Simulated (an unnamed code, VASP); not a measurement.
**One calculation of Si, two programs**

INCAR

```
PREC = Accurate
ENCUT = 500
EDIFF = 1E-6
ISMEAR = 0
SIGMA = 0.01
LREAL = False
LASPH = True
NELM = 120
ALGO = Normal
ISIF = 2
LWAVE = False
LCHARG = False
GGA = PE
NBANDS = 11
GGA_COMPAT = False
```

Contents of KPOINTS:

```
regular mesh
0
Gamma
  12 12 12
```

POSCAR

```
Si
1.0
    0.0000000000      2.7423878873      2.7423878873
    2.7423878873      0.0000000000      2.7423878873
    2.7423878873      2.7423878873      0.0000000000
Si
2
Direct
    0.0000000000      0.0000000000      0.0000000000
    0.2500000000      0.2500000000      0.2500000000
```

Input for the unnamed code:

```yaml
crystal:
  lattice:
    - [0.0, 2.7423878873, 2.7423878873]
    - [2.7423878873, 0.0, 2.7423878873]
    - [2.7423878873, 2.7423878873, 0.0]
  atoms:
    - { symbol: Si, position: [0.0, 0.0, 0.0] }
    - { symbol: Si, position: [0.25, 0.25, 0.25] }
scf:
  occupations: { method: fixed }
output:
  forces: true
  stress: true
  eigenvalues: true
  write_density: true
  write_potential: true
  elf: true
  volumetric_format: npy
hamiltonian:
  xc: pbe
basis:
  ecutwfc: 500
kpoints:
  mp_grid: { grid: [12, 12, 12] }
```

Alike in both runs: task single point; functional PBE; k mesh 12 × 12 × 12; no spin polarisation.

|  | VASP | unnamed code |
| --- | --- | --- |
| version | VASP 6.6.1 | unnamed code |
| potentials or method | VASP PAW PBE potentials, release 64 (Si) | scalar-relativistic, plane waves, PAW |
| plane-wave cutoff (eV) | 500 | 500 |
| occupations | gaussian, width 0.01 eV | fixed |
| valence electrons in the cell | 8 | 8 |

|  | VASP | unnamed code | unnamed code less VASP |
| --- | --- | --- | --- |
| gap on the k mesh at the Fermi level (eV) | 0.63 | 0.62 | -0.002 |
| least direct gap on the mesh (eV) | 2.55 | 2.55 | -0.005 |
| pressure (GPa) | -0.8 | -0.7 | +0.07 |

How long it took:

- unnamed code: 6.3 s of wall time on 1 thread of an Intel Xeon at 2.3 GHz, started by `dft run input.yaml --threads 1 --pin off --max-ram 2867MiB --backend cpu --events-out ev --progress --plain --runs-dir out`.

Each time is that of a single run on a host shared with other jobs, which can slow it. A run may also have computed things that aren't shown. The unnamed code was a development build.
